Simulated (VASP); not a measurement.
# Si (Cmmm) in VASP: notebook

Si is run at these levels: PBE, PBEsol; tasks: relaxation of cell and atoms, single point.

Everything below comes from runs of VASP 6.6.1. Logs are shortened: lines on timing, memory, paths and dates and some standing lists are left out, and cuts for length are marked.

**1. The cell of the first run**

The structure is orthorhombic, space group Cmmm (No. 65). The conventional cell has a = 6.093 Å, b = 12.557 Å, c = 3.600 Å, α = 90.00°, β = 90.00°, γ = 90.00°. Si (site symmetry m) has 4 Si at 2.19 to 2.26 Å within 2.9 Å. Within 2.9 Å of Si (site symmetry m) lie 4 Si at 2.19 to 2.25 Å.

The cell was generated, and may not be a known phase.

**2. Relaxation of cell and atoms, PBE**

Input file INCAR:

```
  PREC = Accurate
  ENCUT = 600
  EDIFF = 1E-6
  ISMEAR = 0
  SIGMA = 0.1
  LREAL = False
  LASPH = True
  NELM = 60
  ALGO = Normal
  ISIF = 3
  LWAVE = False
  LCHARG = False
  GGA = PE
  IBRION = 2
  NSW = 90
  EDIFFG = -0.04
```

Input file KPOINTS:

```
regular mesh
0
Gamma
  4 4 6
```

Input file POSCAR:

```
Si
1.0
    3.0463239900     -6.2782738300      0.0000000000
    3.0463239900      6.2782738300      0.0000000000
    0.0000000000      0.0000000000      3.5999144900
Si
8
Direct
    0.1482151100      0.4813907700      0.0000000000
    0.8517848900      0.5186092300      0.0000000000
    0.5186092300      0.8517848900      0.0000000000
    0.4813907700      0.1482151100      0.0000000000
    0.9047290900      0.7263749900      0.5000000000
    0.0952709100      0.2736250100      0.5000000000
    0.2736250100      0.0952709100      0.5000000000
    0.7263749900      0.9047290900      0.5000000000
```

Potentials or basis: VASP PAW PBE potentials, release 64 (Si).

Launch:

```
$ cat potpaw_PBE.64/Si/POTCAR > POTCAR
$ mpirun -np 1 vasp_std > vasp.out
```

OUTCAR:

```text
PREC = Accurate
   ENCUT = 600
   EDIFF = 1E-6
   ISMEAR = 0
   LREAL = False
   LASPH = True
   NELM = 60
   ISIF = 3
   GGA = PE
   IBRION = 2
   NSW = 90
   EDIFFG = -0.04

 ion  position               nearest neighbor table
   1  0.148  0.481  0.000-   6 2.19   6 2.19   2 2.24   3 2.26
   2  0.852  0.519  0.000-   5 2.19   5 2.19   1 2.24   4 2.26
   3  0.519  0.852  0.000-   8 2.19   8 2.19   4 2.24   1 2.26
   4  0.481  0.148  0.000-   7 2.19   7 2.19   3 2.24   2 2.26
   5  0.905  0.726  0.500-   2 2.19   2 2.19   8 2.24   7 2.25
   6  0.095  0.274  0.500-   1 2.19   1 2.19   7 2.24   8 2.25
   7  0.274  0.095  0.500-   4 2.19   4 2.19   6 2.24   5 2.25
   8  0.726  0.905  0.500-   3 2.19   3 2.19   5 2.24   6 2.25

  LATTYP: Found a base centered orthorhombic cell.
 ALAT       =     6.0926479800
 B/A-ratio  =     2.0609343755
 C/A-ratio  =     0.5908620524

  Lattice vectors:

 A1 = (   3.0463239900,  -6.2782738300,   0.0000000000)
 A2 = (   3.0463239900,   6.2782738300,   0.0000000000)
 A3 = (   0.0000000000,   0.0000000000,   3.5999144900)

Analysis of symmetry for initial positions (statically):
=====================================================================
 Subroutine PRICEL returns:
 Original cell was already a primitive cell.

 Routine SETGRP: Setting up the symmetry group for a
 base centered orthorhombic supercell.

 Subroutine GETGRP returns: Found  8 space group operations
 (whereof  8 operations were pure point group operations)
 out of a pool of  8 trial point group operations.

The static configuration has the point symmetry D_2h.

Analysis of symmetry for dynamics (positions and initial velocities):
=====================================================================
 Subroutine PRICEL returns:
 Original cell was already a primitive cell.

 Routine SETGRP: Setting up the symmetry group for a
 base centered orthorhombic supercell.

 Subroutine GETGRP returns: Found  8 space group operations
 (whereof  8 operations were pure point group operations)
 out of a pool of  8 trial point group operations.

The dynamic configuration has the point symmetry D_2h.

 Subroutine INISYM returns: Found  8 space group operations
 (whereof  8 operations are pure point group operations),
 and found     1 'primitive' translations

----------------------------------------------------------------------------------------

                                     Primitive cell

  volume of cell :     137.7015

  direct lattice vectors                    reciprocal lattice vectors
     3.046323990 -6.278273830  0.000000000     0.164132246 -0.079639725  0.000000000
[... 106 lines left out ...]
   POTIM  = 0.5000    time-step for ionic-motion
   TEBEG  =    0.0;   TEEND  =   0.0 temperature during run
   PSTRESS=    0.0 pullay stress
   NELECT =      32.0000    total number of electrons
   NUPDOWN=      -1.0000    fix difference up-down
   EMIN   =  10.00;   EMAX   =-10.00  energy-range for DOS
   EFERMI =   0.00;   METHOD = LEGACY
   ISMEAR =     0;   SIGMA  =   0.10  broadening in eV -4-tet -1-fermi 0-gaus
   EFERMI_NEDOS =   21; number of points for ismear=-14 and -15
   IALGO  =     38    algorithm
   IMIX   =      4    mixing-type and parameters
     AMIX     =   0.40;   BMIX     =  1.00
     AMIX_MAG =   1.60;   BMIX_MAG =  1.00
  volume/ion in A,a.u.               =      17.21       116.16
  Fermi-wavevector in a.u.,A,eV,Ry     =   1.006496  1.902001 13.783163  1.013034
  Thomas-Fermi vector in A             =   2.139242
   LORBIT       =      0    0 simple, 1 ext, 2 COOP (PROOUT), +10 PAW based schemes
   GGA     = PE    functional components
   LHFCALC =     F    Hartree Fock is set to
   AEXX    =    0.0000 exact exchange contribution
   IVDW    =     0    specifies the selected vdW correction
   LEPSILON=     F    determine dielectric tensor
   LRPA    =     F    only Hartree local field effects (RPA)
 conjugate gradient relaxation of ions
 non-spin polarized calculation
 Gauss-broadening in eV      SIGMA  =   0.10
  energy-cutoff  :      600.00
  volume of cell :      137.70
 maximum number of plane-waves:      4640
   NGX = 27   NGY = 27   NGZ = 15

--------------------------------------- Ionic step        1  -------------------------------------------

 number of electron      32.0000000 magnetization

 Free energy of the ion-electron system (eV)
  ---------------------------------------------------
  ext. energy  EPLUGINS =         0.00000000
  ---------------------------------------------------
  free energy    TOTEN  =       -40.85878346 eV

  energy without entropy =      -40.85742745  energy(sigma->0) =      -40.85810546

------------------------ aborting loop because EDIFF is reached ----------------------------------------

  FORCE on cell =-STRESS in cart. coord.  units (eV):
  Direction    XX          YY          ZZ          XY          YZ          ZX
  --------------------------------------------------------------------------------------
  -------------------------------------------------------------------------------------
  Total       19.7932436     20.9494226     24.9502982      0.0000000      0.0000000      0.0000000
  in kB      230.2973955    243.7497140    290.3005090      0.0000000      0.0000000      0.0000000
  external PRESSURE =     254.7825395 kB  Pullay stress =       0.0000000 kB
[... 29 lines left out ...]
--------------------------------------- Ionic step        2  -------------------------------------------

 number of electron      31.9999998 magnetization

 E-fermi :   4.2344     XC(G=0):  -8.5239

 val. band max:        3.9480967066   @ k =   0.5000   0.5000   0.0000
 cond. band min:       4.5405965495   @ k =   0.2500  -0.0000   0.0000
 fundamental gap:      0.5924998430
 Fermi energy:         4.2344185750

 k-point     1 :       0.0000    0.0000    0.0000
  band No.  band energies     occupation
      1      -6.8963      2.00000
      2      -5.0654      2.00000
      3      -4.4551      2.00000
      4      -4.2359      2.00000
      5      -4.0462      2.00000
      6      -2.0412      2.00000
[... 776 lines left out ...]
--------------------------------------- Ionic step        7  -------------------------------------------

 number of electron      31.9999999 magnetization

 Free energy of the ion-electron system (eV)
  ---------------------------------------------------
  ext. energy  EPLUGINS =         0.00000000
  ---------------------------------------------------
  free energy    TOTEN  =       -42.89612996 eV

  energy without entropy =      -42.89612752  energy(sigma->0) =      -42.89612874

 E-fermi :   5.8052     XC(G=0):  -9.1876

 val. band max:        5.5562954176   @ k =   0.5000   0.5000   0.0000
 cond. band min:       6.0540033711   @ k =   0.0000   0.0000   0.0000
 fundamental gap:      0.4977079534
 Fermi energy:         5.8051808339

 k-point     1 :       0.0000    0.0000    0.0000
  band No.  band energies     occupation
      1      -6.4151      2.00000
      2      -4.2629      2.00000
      3      -3.6234      2.00000
      4      -3.3341      2.00000
      5      -3.0861      2.00000
      6      -0.9581      2.00000
[... 602 lines left out ...]
  FREE ENERGIE OF THE ION-ELECTRON SYSTEM (eV)
  ---------------------------------------------------
  free  energy   TOTEN  =       -42.8961299562 eV

  energy  without entropy=      -42.8961275221  energy(sigma->0) =      -42.89612874

 reached required accuracy - stopping structural energy minimisation
```

OSZICAR:

```text
N       E                     dE             d eps       ncg     rms          rms(c)
DAV:   1     0.977167656104E+02    0.97717E+02   -0.14030E+04  1176   0.144E+03
DAV:   2    -0.352594703599E+02   -0.13298E+03   -0.12556E+03  1534   0.194E+02
[... 59 lines left out ...]
       N       E                     dE             d eps       ncg     rms          rms(c)
DAV:   1    -0.428961189134E+02   -0.84697E-03   -0.24035E-02  1284   0.747E-01    0.728E-02
DAV:   2    -0.428961732291E+02   -0.54316E-04   -0.14840E-03  1422   0.219E-01    0.325E-02
DAV:   3    -0.428961342063E+02    0.39023E-04   -0.87698E-05  1459   0.536E-02    0.148E-02
DAV:   4    -0.428961299315E+02    0.42747E-05   -0.32200E-05  1443   0.272E-02    0.460E-03
DAV:   5    -0.428961299562E+02   -0.24716E-07   -0.26790E-06  1141   0.902E-03
   7 F= -.42896130E+02 E0= -.42896129E+02  d E =-.857776E-03
```

Wall time 10 min (1 thread of Intel Xeon 8259CL, shared host); peak memory 0.33 GiB.

Results:

| Property | Result |
| --- | --- |
| Free energy | -42.8961 eV |
| Relaxed volume | 20.95 Å³/atom |
| Relaxed cell | a = 7.439 Å, b = 7.439 Å, c = 3.864 Å, α = 90.00°, β = 90.00°, γ = 128.40° |
| Space group after relaxing (to 0.1 Å) | Cmmm (No. 65) |
| Energy gained by relaxing | 254.7 meV/atom |
| Ionic steps | 7 |
| Pressure after relaxing | 0.0 GPa |
| Largest force after relaxing | 0.016 eV/Å |
| Band gap on the k mesh | 0.50 eV (least direct gap 0.96 eV) |

Forces on the atoms (eV/Å):
```
Si   0.002  0.005  0.000
Si  -0.002 -0.005  0.000
Si  -0.002  0.005  0.000
Si   0.002 -0.005  0.000
Si   0.008  0.014  0.000
Si  -0.008 -0.014  0.000
Si  -0.008  0.014  0.000
Si   0.008 -0.014  0.000
```

The path:
| step | energy change (eV) | largest force (eV/Å) | pressure (GPa) | volume (Å³) |
| --- | --- | --- | --- | --- |
| 1 | 0.0000 | 0.7072 | 25.48 | 137.70 |
| 2 | -0.7877 | 0.4883 | -10.14 | 199.73 |
| 3 | -2.0307 | 0.2145 | -0.21 | 167.92 |
| 4 | -2.0314 | 0.2055 | 0.12 | 167.27 |
| 5 | -2.0360 | 0.1079 | -0.07 | 167.69 |
| 6 | -2.0365 | 0.0772 | -0.02 | 167.59 |
| 7 | -2.0373 | 0.0158 | 0.01 | 167.57 |

Final structure:
```yaml
crystal:
  lattice:
    - [3.23768, -6.69772, 0.00000]
    - [3.23768, 6.69772, 0.00000]
    - [0.00000, 0.00000, 3.86378]
  atoms:
    - { symbol: Si, position: [0.14855, 0.48375, 0.00000] }
    - { symbol: Si, position: [0.85145, 0.51625, 0.00000] }
    - { symbol: Si, position: [0.51625, 0.85145, 0.00000] }
    - { symbol: Si, position: [0.48375, 0.14855, 0.00000] }
    - { symbol: Si, position: [0.90447, 0.72645, 0.50000] }
    - { symbol: Si, position: [0.09553, 0.27355, 0.50000] }
    - { symbol: Si, position: [0.27355, 0.09553, 0.50000] }
    - { symbol: Si, position: [0.72645, 0.90447, 0.50000] }
```

Levels at points of the mesh, in eV from the valence-band top:
| k point | band 13 | band 14 | band 15 | band 16 | band 17 | band 18 | band 19 | band 20 |
| --- | --- | --- | --- | --- | --- | --- | --- | --- |
| (0.00, 0.00, 0.00) | -1.11 | -0.97 | -0.77 | -0.68 | 0.50 | 1.24 | 1.80 | 2.18 |
| (0.50, 0.00, 0.00) | -2.08 | -1.53 | -1.32 | -1.11 | 1.25 | 1.30 | 1.64 | 1.94 |
| (0.50, 0.50, 0.00) | -1.41 | -0.16 | -0.07 | 0.00 | 0.97 | 1.09 | 2.21 | 2.57 |
| (0.00, 0.00, 0.50) | -2.90 | -2.87 | -1.41 | -1.33 | 2.18 | 2.44 | 2.56 | 2.61 |
| (0.50, 0.00, 0.50) | -2.33 | -2.27 | -2.06 | -1.35 | 0.96 | 1.31 | 1.61 | 1.81 |
| (0.50, 0.50, 0.50) | -2.69 | -2.58 | -2.56 | -2.48 | 0.58 | 0.73 | 1.58 | 1.75 |

Caveat: the volume moved by over 15 % at a fixed basis, so the end points are rough. A k mesh can miss the band edges.

(Part 1 of 2 ends here.)
